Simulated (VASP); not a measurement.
Here is a VASP 6.6.1 calculation.

INCAR

```
ALGO = Normal ; EDIFF = 1E-6
ENCUT = 500 ; GGA = PE
GGA_COMPAT = False ; ISIF = 2
ISMEAR = 0 ; LASPH = True
LCHARG = False ; LREAL = False
LWAVE = False ; NBANDS = 14
NELM = 120 ; PREC = Accurate
SIGMA = 0.1
```

KPOINTS

```
k-points
0
Gamma
  8 8 8
```

Contents of POSCAR:

```
Rh
1.0
    0.0000000000      1.9169649706      1.9169649706
    1.9169649706      0.0000000000      1.9169649706
    1.9169649706      1.9169649706      0.0000000000
Rh
1
Direct
    0.0000000000      0.0000000000      0.0000000000
```

Potentials or basis: VASP PAW PBE potentials, release 64 (Rh_pv).

Command:

```console
$ cat potpaw_PBE.64/Rh_pv/POTCAR > POTCAR
$ mpirun -np 1 vasp_std > vasp.out
```

(1) What does it give for the band gap on the k mesh?

(2) Estimate the pressure.

Results:

(1) zero (an odd number of electrons rules out a gap without spin polarisation).

(2) 0.1 GPa.

Caveat: the cell differs from its parent crystal (atoms taken out, then relaxed in part).

Run time: the PBE single point behind this took 4.7 s on one MPI rank of AMD EPYC 7R43 (Zen 3). The host was shared with other jobs.
